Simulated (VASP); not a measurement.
ZrSe3:

```
Zr Se
1.0
    -3.15048    3.15048    3.15048
     3.15048   -3.15048    3.15048
     3.15048    3.15048   -3.15048
Zr Se
1 3
Direct
  0.00000 0.00000 0.00000
  0.00000 0.50000 0.50000
  0.50000 0.00000 0.50000
  0.50000 0.50000 0.00000
```

The cell was generated, and may not be a known phase.

```yaml
Program: VASP 6.6.1
Task: relaxation of cell and atoms
Functional: PBE
Potentials_or_basis: VASP PAW PBE potentials, release 64 (Zr_sv, Se)
Cutoff: 500 eV
k_mesh: 4 × 4 × 4
Occupations: gaussian, width 0.1 eV
Spin: no spin polarisation
```

At the start: pressure -12.0 GPa; volume 31.27 Å³/atom.

Question: Where does the relaxation end?

Answer: Over 3 steps the energy falls by 441.3 meV/atom and the volume is 22.39 Å³/atom (-28.4 %); space group Im-3m (No. 229, to 0.1 Å) before and after.

Step by step:
| step | energy change (eV) | largest force (eV/Å) | pressure (GPa) | volume (Å³) |
| --- | --- | --- | --- | --- |
| 1 | 0.0000 | 0.0000 | -11.96 | 125.08 |
| 2 | -1.7521 | 0.0000 | 1.93 | 87.39 |
| 3 | -1.7650 | 0.0000 | 0.03 | 89.57 |

Final structure:
```
Zr Se
1.0
    -2.81863    2.81863    2.81863
     2.81863   -2.81863    2.81863
     2.81863    2.81863   -2.81863
Zr Se
1 3
Direct
  0.00000 0.00000 0.00000
  0.00000 0.50000 0.50000
  0.50000 0.00000 0.50000
  0.50000 0.50000 0.00000
```

Caveat: the volume moved by over 15 % at a fixed basis, so the end points are rough.

Time and hardware: the PBE cell relaxation behind this (4 atoms in its input) took 86 s of wall time on one MPI rank of Intel Xeon 8481C. The command was `mpirun -np 1 vasp_std > vasp.out`. The host was shared with other jobs.
